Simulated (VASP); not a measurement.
The system is AgI.

```
I Ag
1.0
     4.65040    0.00000    0.00000
    -2.32520    4.02737    0.00000
     0.00000    0.00000    7.61896
I Ag
2 2
Direct
  0.33333 0.66667 0.50000
  0.66667 0.33333 0.00000
  0.33333 0.66667 0.13000
  0.66667 0.33333 0.63000
```

Base run:

```yaml
Program: VASP 6.6.1
Functional: PBEsol
Potentials_or_basis: VASP PAW PBE potentials, release 64 (I, Ag)
Cutoff: 500 eV
k_mesh: 7 × 7 × 4
Occupations: fermi-dirac, width 0.05 eV
Spin: no spin polarisation
```

Its results: band gap on the k mesh 1.24 eV; pressure -1.8 GPa; largest force 0.066 eV/Å.

The run is repeated on the same cell with these changes: functional from PBEsol to PBE. What comes out?

Band gap on the k mesh 1.38 eV; pressure 0.5 GPa; largest force 0.069 eV/Å.

PBE binds less tightly than PBEsol, so the same cell stands under more pressure.

Caveats: spin-orbit coupling is left out, which moves the levels of the heavy elements; the PAW data sets were made with another functional, which shifts forces and pressure a little (at least some runs).

Wall times with 4 atoms in the input: PBE single point, 1.9 min; PBEsol single point, 2 min. They ran on one MPI rank of Intel Xeon 8259CL. Launch command: `mpirun -np 1 vasp_std > vasp.out`. Each time covers all that its run computed. The hosts were shared, so the times are rough.
